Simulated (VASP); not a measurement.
GdCu5, 6 atoms in the cell. Symmetry: P6/mmm, No. 191, hexagonal system. Conventional cell: a = 5.036 Å, b = 5.036 Å, c = 4.102 Å, α = 90.00°, β = 90.00°, γ = 120.00°. Cu (site symmetry -6m2) has 9 Cu at 2.51 to 2.91 Å and 3 Gd at 2.91 Å within 3.3 Å. Cu (site symmetry mmm) has 8 Cu at 2.51 to 2.52 Å and 4 Gd at 3.25 Å within 3.3 Å. Within 3.8 Å of Gd (site symmetry 6/mmm) lie 18 Cu at 2.91 to 3.25 Å. 

| Item | Value |
| --- | --- |
| Program | VASP 6.6.1 |
| Task | single point |
| Functional | r2SCAN |
| Potentials or basis | VASP PAW PBE potentials, release 64 (Cu, Gd) |
| Cutoff | 520 eV |
| k mesh | 4 × 4 × 5 |
| Occupations | gaussian, width 0.05 eV |
| Spin | collinear spin, ferromagnetic start |
| Starting moments | [1.0, 1.0, 1.0, 1.0, 1.0, 7.0] μB |
| Dipole correction | no |
| Further INCAR settings | ALGO = Normal; EDIFF = 1e-06; NBANDS = 50 |

Potentials or basis: VASP PAW PBE potentials, release 64 (Cu, Gd).

Command:

```console
$ cat potpaw_PBE.64/Cu/POTCAR potpaw_PBE.64/Gd/POTCAR > POTCAR
$ cp INCAR.step1 INCAR
$ mpirun -np 1 vasp_std > vasp.out
$ cp INCAR.step2 INCAR
$ mpirun -np 1 vasp_std > vasp.out
```

Hardware: 1 thread of Oxide Virtual Turin-like Processor (shared host).

Estimate the wall time of this run.

Run time: 14 min on 1 thread of Oxide Virtual Turin-like Processor, on a shared host, peak memory 0.3 GiB. Counts: k points 12.
